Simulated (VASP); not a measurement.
A run of VASP 6.6.1 is set up as follows.

File INCAR:

```
  PREC = Accurate
  ENCUT = 400
  EDIFF = 1E-6
  ISMEAR = 0
  SIGMA = 0.01
  LREAL = False
  LASPH = True
  NELM = 120
  ALGO = Normal
  ISIF = 2
  LWAVE = False
  LCHARG = False
  LDIPOL = True
  IDIPOL = 3
  DIPOL = 0.5 0.5 0.500
  GGA = PE
  IVDW = 12
  NBANDS = 16
  GGA_COMPAT = False
  NELMDL = -8
```

KPOINTS

```
regular mesh
0
Gamma
  12 12 1
```

File POSCAR:

```
GaSb
1.0
    4.3491506729      0.0000000000      0.0000000000
   -2.1745753365      3.7664749677      0.0000000000
    0.0000000000      0.0000000000     28.0000000000
Ga Sb
1 1
Direct
    0.3333333333      0.6666666667      0.5125770105
    0.6666666667      0.3333333333      0.4874229895
```

Potentials or basis: VASP PAW PBE potentials, release 64 (Ga_d, Sb).

Command:

```sh
$ cat potpaw_PBE.64/Ga_d/POTCAR potpaw_PBE.64/Sb/POTCAR > POTCAR
$ mpirun -np 1 vasp_std > vasp.out
```

Estimate the largest force.

0.015 eV/Å.

Estimate the dispersion energy per atom.

-0.141 eV.

What does it give for the band gap on the k mesh?

0.93 eV.

Forces in eV/Å, atoms in the order of the input:
```
Ga   0.000  0.000  0.015
Sb   0.000  0.000 -0.015
```

Caveat: spin-orbit coupling is left out, which moves the levels of the heavy elements.

Cost: the PBE+D3(BJ) single point behind this (2 atoms in its input) took 2.3 min on one MPI rank of Intel Xeon (Emerald Rapids). The host was shared with other jobs.
